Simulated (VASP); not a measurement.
# MgGa15O24 (a cell with a defect) in VASP: single point with PBE

Aim: the single point of MgGa15O24 (a cell with a defect) with PBE.

Everything below comes from runs of VASP 6.6.1. Logs are shortened: lines on timing, memory, paths and dates and some standing lists are left out, and cuts for length are marked.

## Step 1: The cell of the first run

The cell holds a defect, 40 atoms: a = 7.639 Å, b = 7.757 Å, c = 8.519 Å, α = 72.52°, β = 75.43°, γ = 67.19°.

## Step 2: Single point, PBE

The input, INCAR:

```
SYSTEM = MgGa15O24
  ALGO = Normal
  EDIFF = 1E-7
  ENCUT = 520
  GGA = PE
  ISIF = 2
  ISMEAR = 0
  LASPH = .TRUE.
  LCHARG = .FALSE.
  LREAL = Auto
  LWAVE = .FALSE.
  NBANDS = 196
  NELECT = 342.0
  NELM = 80
  PREC = Accurate
  SIGMA = 0.02
```

The input, KPOINTS:

```
Automatic mesh
0
Gamma
  2 2 2
  0.5 0.5 0.5
```

The input, POSCAR:

```
MgGa15O24
1.0
   -4.8290928131     -1.5416333309     -5.7151521872
   -6.2270641294      4.6248999927     -0.0062291728
    1.3979713164      6.1665333236     -5.7089230144
Mg Ga O
1 15 24
Direct
    0.6515992483      0.6656236420      0.6635275381
    0.8983046679      0.4180659344      0.4145056899
    0.1513588438      0.1637659120      0.1650139401
    0.4016472169      0.9147384013      0.9109386845
    0.5991408558      0.0845044336      0.0859563387
    0.8470088977      0.8334244391      0.8354049707
    0.0967399744      0.5854063279      0.5869229007
    0.3484342033      0.3333324216      0.3370206384
    0.4676470230      0.7133421843      0.3298208981
    0.7148292248      0.4669888177      0.0798766165
    0.9660916143      0.2156754072      0.8283790864
    0.2151662768      0.9650673656      0.5820072821
    0.7857300622      0.0324837268      0.4227071848
    0.0348427066      0.7845483226      0.1697620651
    0.2849839833      0.5328234464      0.9196776694
    0.5327712195      0.2855856076      0.6710383335
    0.4954285985      0.4886583074      0.7578540007
    0.7481384284      0.2418945260      0.5065435947
   -0.0003614099      0.9908494011      0.2565577382
    0.2494146005      0.7404544806      0.0059711293
    0.7503454433      0.2597743173      0.9930073996
    0.9979851162      0.0077265981      0.7449158788
    0.2515570421      0.7580977447      0.4938884558
    0.4979046913      0.5076288272      0.2426786588
    0.4111853159      0.9353386745      0.1528999723
    0.6605999127      0.6887615163      0.9085513642
    0.9208139143      0.4290874813      0.6484573900
    0.1622877244      0.1834959421      0.4013909971
    0.8457749887      0.8166924536      0.5983320977
    0.0891120170      0.5649062252      0.3460449899
    0.3373540022      0.3139656400      0.0996457417
    0.5869056557      0.0660545738      0.8492252226
    0.0704906284      0.5973766942      0.8207620346
    0.3227399594      0.3523459396      0.5657732576
    0.5743335946      0.1005212853      0.3173411632
    0.8237207066      0.8532888814      0.0664472072
    0.1762894176      0.1487155812      0.9342653473
    0.4216788224      0.9112098533      0.6822448578
    0.6821236507      0.6506750453      0.4219964560
    0.9278811603      0.3971036204      0.1826452080
```

Potentials or basis: VASP PAW PBE potentials, release 64 (Mg, Ga_d, O).

On the command line:

```sh
cat potpaw_PBE.64/Mg/POTCAR potpaw_PBE.64/Ga_d/POTCAR potpaw_PBE.64/O/POTCAR > POTCAR
mpirun -np 1 vasp_std > vasp.out
```

OUTCAR:

```text
SYSTEM = MgGa15O24
   EDIFF = 1E-7
   ENCUT = 520
   GGA = PE
   ISIF = 2
   ISMEAR = 0
   LASPH = .TRUE.
   LREAL = Auto
   NELECT = 342.0
   NELM = 80
   PREC = Accurate

 ion  position               nearest neighbor table
   1  0.652  0.666  0.664-  17 2.02  39 2.05  38 2.05  29 2.10  27 2.17  26 2.17   2 3.06   4 3.06
                             6 3.13   7 3.14
   2  0.898  0.418  0.415-  39 1.92  18 1.98  40 1.98  30 2.05  27 2.07  28 2.13   1 3.06
   3  0.151  0.164  0.165-  37 1.96  40 1.96  19 1.97  31 2.05  28 2.09  25 2.09
   4  0.402  0.915  0.911-  38 1.92  37 1.98  20 1.98  32 2.05  26 2.07  25 2.14   1 3.06
   5  0.599  0.085  0.086-  36 1.96  35 1.97  21 1.98  25 2.05  32 2.09  31 2.10
   6  0.847  0.833  0.835-  22 1.97  33 1.97  36 1.98  26 2.01  29 2.06  32 2.11   1 3.13
   7  0.097  0.585  0.587-  34 1.97  33 1.98  23 1.99  27 2.02  29 2.06  30 2.12   1 3.14
   8  0.348  0.333  0.337-  34 1.95  24 1.96  35 1.97  28 2.04  31 2.10  30 2.10
   9  0.468  0.713  0.330-  39 1.83  23 1.87  24 1.87  25 1.90
  10  0.715  0.467  0.080-  40 1.86  24 1.86  21 1.87  26 1.87
  11  0.966  0.216  0.828-  37 1.86  22 1.86  21 1.87  27 1.87
  12  0.215  0.965  0.582-  38 1.83  22 1.87  23 1.87  28 1.90
  13  0.786  0.032  0.423-  18 1.86  35 1.86  19 1.87  29 1.87
  14  0.035  0.785  0.170-  36 1.85  20 1.86  19 1.86  30 1.89
  15  0.285  0.533  0.920-  17 1.83  33 1.86  20 1.87  31 1.90
  16  0.533  0.286  0.671-  17 1.83  34 1.86  18 1.87  32 1.90
  17  0.495  0.489  0.758-  15 1.83  16 1.83   1 2.02
[... 9 lines left out ...]
  27  0.921  0.429  0.648-  11 1.87   7 2.02   2 2.07   1 2.17
  28  0.162  0.183  0.401-  12 1.90   8 2.04   3 2.09   2 2.13
  29  0.846  0.817  0.598-  13 1.87   7 2.06   6 2.06   1 2.10
  30  0.089  0.565  0.346-  14 1.89   2 2.05   8 2.10   7 2.12
  31  0.337  0.314  0.100-  15 1.90   3 2.05   8 2.10   5 2.10
  32  0.587  0.066  0.849-  16 1.90   4 2.05   5 2.09   6 2.11
  33  0.070  0.597  0.821-  15 1.86   6 1.97   7 1.98
  34  0.323  0.352  0.566-  16 1.86   8 1.95   7 1.97
  35  0.574  0.101  0.317-  13 1.86   5 1.97   8 1.97
  36  0.824  0.853  0.066-  14 1.85   5 1.96   6 1.98
  37  0.176  0.149  0.934-  11 1.86   3 1.96   4 1.98
  38  0.422  0.911  0.682-  12 1.83   4 1.92   1 2.05
  39  0.682  0.651  0.422-   9 1.83   2 1.92   1 2.05
  40  0.928  0.397  0.183-  10 1.86   3 1.96   2 1.98

  LATTYP: Found a triclinic cell.
 ALAT       =    21.5741125263
 B/A-ratio  =     1.1216864180
 C/A-ratio  =     0.8997290539
 COS(alpha) =     0.0002824062
 COS(beta)  =     0.5388285063
 COS(gamma) =     0.8414553803

  Lattice vectors:

 A1 = ( -18.6811923884, -10.7914333163,  -0.0186875184)
 A2 = ( -23.5102852014,  -0.0000000000,  -5.7338397056)
 A3 = (  -1.3979713165, -18.4995999708,   5.7089230144)

Analysis of symmetry for initial positions (statically):
=====================================================================
 Subroutine PRICEL returns:
 Original cell was already a primitive cell.

 Routine SETGRP: Setting up the symmetry group for a
 triclinic supercell.

 Subroutine GETGRP returns: Found  1 space group operations
 (whereof  1 operations were pure point group operations)
 out of a pool of  2 trial point group operations.

The static configuration has the point symmetry C_1 .

Analysis of symmetry for dynamics (positions and initial velocities):
=====================================================================
 Subroutine PRICEL returns:
 Original cell was already a primitive cell.

 Routine SETGRP: Setting up the symmetry group for a
 triclinic supercell.

 Subroutine GETGRP returns: Found  1 space group operations
 (whereof  1 operations were pure point group operations)
 out of a pool of  2 trial point group operations.

The dynamic configuration has the point symmetry C_1 .

 Subroutine INISYM returns: Found  1 space group operations
 (whereof  1 operations are pure point group operations),
 and found     1 'primitive' translations

----------------------------------------------------------------------------------------

                                     Primitive cell

  volume of cell :     438.5458

  direct lattice vectors                    reciprocal lattice vectors
    -4.829092813 -1.541633331 -5.715152187    -0.060118657 -0.081082834 -0.102303737
    -6.227064129  4.624899993 -0.006229173    -0.100431336  0.081082834  0.062989091
     1.397971316  6.166533324 -5.708923014     0.060293838  0.081082834 -0.072817753

  length of vectors
     7.639354374  7.756678826  8.518935322     0.143717548  0.143626268  0.124547975

  position of ions in fractional coordinates (direct lattice)
     0.651599248  0.665623642  0.663527538
     0.898304668  0.418065934  0.414505690
     0.151358844  0.163765912  0.165013940
     0.401647217  0.914738401  0.910938685
     0.599140856  0.084504434  0.085956339
     0.847008898  0.833424439  0.835404971
[... 32 lines left out ...]
     0.682123651  0.650675045  0.421996456
     0.927881160  0.397103620  0.182645208

  ion indices of the primitive-cell ions
   primitive index   ion index
                 1           1
                 2           2
                 3           3
                 4           4
                 5           5
                 6           6
[... 32 lines left out ...]
                39          39
                40          40

----------------------------------------------------------------------------------------

 KPOINTS: Automatic mesh

Automatic generation of k-mesh.
 Grid dimensions read from file:
 generate k-points for:    2    2    2

 Generating k-lattice:

  Cartesian coordinates                     Fractional coordinates (reciprocal lattice)
    -0.030059328 -0.040541417 -0.051151868     0.500000000  0.000000000  0.000000000
    -0.050215668  0.040541417  0.031494546     0.000000000  0.500000000  0.000000000
     0.030146919  0.040541417 -0.036408876     0.000000000 -0.000000000  0.500000000

  Length of vectors
     0.071858774  0.071813134  0.062273987

  Shift w.r.t. Gamma in fractional coordinates (k-lattice)
     0.500000000  0.500000000  0.500000000

 Subroutine IBZKPT returns following result:
 ===========================================

 Found      4 irreducible k-points:

 Following reciprocal coordinates:
            Coordinates               Weight
  0.250000  0.250000  0.250000      2.000000
 -0.250000  0.250000  0.250000      2.000000
  0.250000 -0.250000  0.250000      2.000000
 -0.250000 -0.250000  0.250000      2.000000
   k-points           NKPTS =      4   k-points in BZ     NKDIM =      4   number of bands    NBANDS=    196
   number of dos      NEDOS =    301   number of ions     NIONS =     40
   total plane-waves  NPLWV = 230400
   dimension x,y,z NGX =    60 NGY =   60 NGZ =   64
   dimension x,y,z NGXF=   120 NGYF=  120 NGZF=  128
   ions per type =               1  15  24
   NGX,Y,Z   is equivalent  to a cutoff of  13.06, 12.86, 12.49 a.u.
   NGXF,Y,Z  is equivalent  to a cutoff of  26.11, 25.72, 24.98 a.u.
 SYSTEM =  MgGa15O24
   PREC   = accura    normal or accurate (medium, high low for compatibility)
   ISTART =      0    job   : 0-new  1-cont  2-samecut
   ICHARG =      2    charge: 1-file 2-atom 10-const
   ISPIN  =      1    spin polarized calculation?
   LNONCOLLINEAR =      F non collinear calculations
   LSORBIT =      F    spin-orbit coupling
   LASPH  =      T    aspherical Exc in radial PAW
   ENCUT  =  520.0 eV  38.22 Ry    6.18 a.u.  14.20 14.42 15.84*2*pi/ulx,y,z
   NELM   =     80;   NELMIN=  2; NELMDL= -5     # of ELM steps
   EDIFF  = 0.1E-06   stopping-criterion for ELM
   LREAL  =      T    real-space projection
   EDIFFG = 0.1E-05   stopping-criterion for IOM
   NSW    =      0    number of steps for IOM
   IBRION =     -1    ionic relax: 0-MD 1-quasi-New 2-CG
   NFREE  =      0    steps in history (QN), initial steepest desc. (CG)
   ISIF   =      2    stress and relaxation
   ISYM   =      2    0-nonsym 1-usesym 2-fastsym
   POTIM  = 0.5000    time-step for ionic-motion
   TEBEG  =    0.0;   TEEND  =   0.0 temperature during run
   PSTRESS=    0.0 pullay stress
   NELECT =     342.0000    total number of electrons
   NUPDOWN=      -1.0000    fix difference up-down
   EMIN   =  10.00;   EMAX   =-10.00  energy-range for DOS
   EFERMI =   0.00;   METHOD = LEGACY
   ISMEAR =     0;   SIGMA  =   0.02  broadening in eV -4-tet -1-fermi 0-gaus
   EFERMI_NEDOS =   21; number of points for ismear=-14 and -15
   IALGO  =     38    algorithm
   IMIX   =      4    mixing-type and parameters
     AMIX     =   0.40;   BMIX     =  1.00
     AMIX_MAG =   1.60;   BMIX_MAG =  1.00
  volume/ion in A,a.u.               =      10.96        73.99
  Fermi-wavevector in a.u.,A,eV,Ry     =   1.506880  2.847589 30.894559  2.270686
  Thomas-Fermi vector in A             =   2.617539
   LORBIT       =      0    0 simple, 1 ext, 2 COOP (PROOUT), +10 PAW based schemes
   GGA     = PE    functional components
   LHFCALC =     F    Hartree Fock is set to
   AEXX    =    0.0000 exact exchange contribution
   IVDW    =     0    specifies the selected vdW correction
   LEPSILON=     F    determine dielectric tensor
   LRPA    =     F    only Hartree local field effects (RPA)
 non-spin polarized calculation
 Gauss-broadening in eV      SIGMA  =   0.02
  energy-cutoff  :      520.00
  volume of cell :      438.55
 maximum number of plane-waves:     11818
 NGX is ok and might be reduce to    60

 number of electron     341.9999993 magnetization

 Free energy of the ion-electron system (eV)
  ---------------------------------------------------
  ext. energy  EPLUGINS =         0.00000000
  ---------------------------------------------------
  free energy    TOTEN  =      -234.03281423 eV

  energy without entropy =     -234.03281423  energy(sigma->0) =     -234.03281423

 E-fermi :   3.4985     XC(G=0): -11.3199

 val. band max:        3.3771075529   @ k =   0.2500   0.2500   0.2500
 cond. band min:       6.3555956494   @ k =   0.2500   0.2500   0.2500
 fundamental gap:      2.9784880965
 Fermi energy:         3.4984911689

 k-point     1 :       0.2500    0.2500    0.2500
  band No.  band energies     occupation
      1     -15.1819      2.00000
      2     -14.6892      2.00000
      3     -14.5283      2.00000
      4     -14.5093      2.00000
      5     -14.3865      2.00000
      6     -14.3229      2.00000
[... 733 lines left out ...]
    182      10.0328      0.00000
    183      10.2187      0.00000
 [bands above 183 left out]

------------------------ aborting loop because EDIFF is reached ----------------------------------------

  FORCE on cell =-STRESS in cart. coord.  units (eV):
  Direction    XX          YY          ZZ          XY          YZ          ZX
  --------------------------------------------------------------------------------------
  -------------------------------------------------------------------------------------
  Total       13.6383707     13.6801374     13.8100685      0.0419676      0.0253402      0.3415112
  in kB       49.8262380     49.9788281     50.4535165      0.1533239      0.0925776      1.2476724
  external PRESSURE =      50.0861942 kB  Pullay stress =       0.0000000 kB

 VOLUME and BASIS-vectors are now :
 -----------------------------------------------------------------------------
  energy-cutoff  :      520.00
  volume of cell :      438.55
      direct lattice vectors                 reciprocal lattice vectors
    -4.829092813 -1.541633331 -5.715152187    -0.060118657 -0.081082834 -0.102303737
    -6.227064129  4.624899993 -0.006229173    -0.100431336  0.081082834  0.062989091
     1.397971316  6.166533324 -5.708923014     0.060293838  0.081082834 -0.072817753

 POSITION                                       TOTAL-FORCE (eV/Angst)
 -----------------------------------------------------------------------------------
     -6.36392      6.16558     -7.51616         0.001026      0.002410     -0.007079
     -6.36185      3.10472     -7.50293         0.009375      0.002867      0.002027
     -1.52002      1.54163     -1.80811         0.010229      0.000373      0.000779
     -6.36226      9.22871     -7.50165         0.008963     -0.004070      0.000385
     -3.29936     -0.00278     -3.91543        -0.008721     -0.001358     -0.001129
     -8.11220      7.70028     -9.61524        -0.003951     -0.003859     -0.000121
[... 32 lines left out ...]
     -6.75589      4.55998     -6.31164        -0.018745      0.040985     -0.013708
     -6.69828      1.53240     -6.34816        -0.018011     -0.002007      0.012939
 -----------------------------------------------------------------------------------
    total drift:                                0.005714     -0.007095      0.002565

  FREE ENERGIE OF THE ION-ELECTRON SYSTEM (eV)
  ---------------------------------------------------
  free  energy   TOTEN  =      -234.0328142265 eV

  energy  without entropy=     -234.0328142265  energy(sigma->0) =     -234.03281423
```

It took 30 min on 1 thread of Oxide Virtual Turin-like, shared host; peak memory 0.61 GiB.

Results:

```
Free energy   : -234.0328 eV
Largest force : 0.064 eV/Å
```

Forces in eV/Å, atoms in the order of the input:
```
Mg   0.001  0.002 -0.007
Ga   0.009  0.003  0.002
Ga   0.010  0.000  0.001
Ga   0.009 -0.004  0.000
Ga  -0.009 -0.001 -0.001
Ga  -0.004 -0.004  0.000
Ga  -0.009  0.003 -0.004
Ga  -0.005  0.005 -0.002
Ga  -0.004  0.003 -0.017
Ga  -0.006  0.000  0.004
Ga  -0.009 -0.002  0.004
Ga   0.000 -0.002 -0.013
Ga   0.012 -0.001  0.001
Ga   0.003  0.000  0.004
Ga  -0.003 -0.002  0.003
Ga  -0.003  0.004  0.006
O   -0.061  0.001 -0.021
O   -0.002 -0.004 -0.008
O   -0.002  0.001 -0.005
O   -0.002  0.004 -0.010
O    0.004  0.002  0.006
O    0.005  0.000  0.006
O    0.006 -0.001  0.011
O    0.000 -0.003  0.006
O    0.012 -0.007  0.004
O    0.010 -0.036  0.032
O    0.007  0.036  0.033
O    0.007  0.006  0.002
O    0.044 -0.002  0.027
O   -0.010  0.001 -0.005
O   -0.010  0.002  0.005
O   -0.004 -0.001 -0.001
O    0.024  0.004 -0.013
O    0.017 -0.003 -0.014
O    0.014  0.000 -0.016
O    0.017 -0.003 -0.016
O   -0.017  0.002  0.012
O   -0.017 -0.042 -0.014
O   -0.019  0.041 -0.014
O   -0.018 -0.002  0.013
```

Levels at points of the mesh, in eV from the Fermi level:
```csv
k point,band 167,band 168,band 169,band 170,band 171,band 172,band 173,band 174,band 175,band 176
"(0.25, 0.25, 0.25)",-0.58,-0.41,-0.31,-0.24,-0.12,2.86,5.26,5.36,5.49,5.65
```

Caveat: the cell carries a net charge on a neutralising background, which shifts energy and pressure; the cell is charged against a uniform background, so pressure and absolute levels hang on convention.
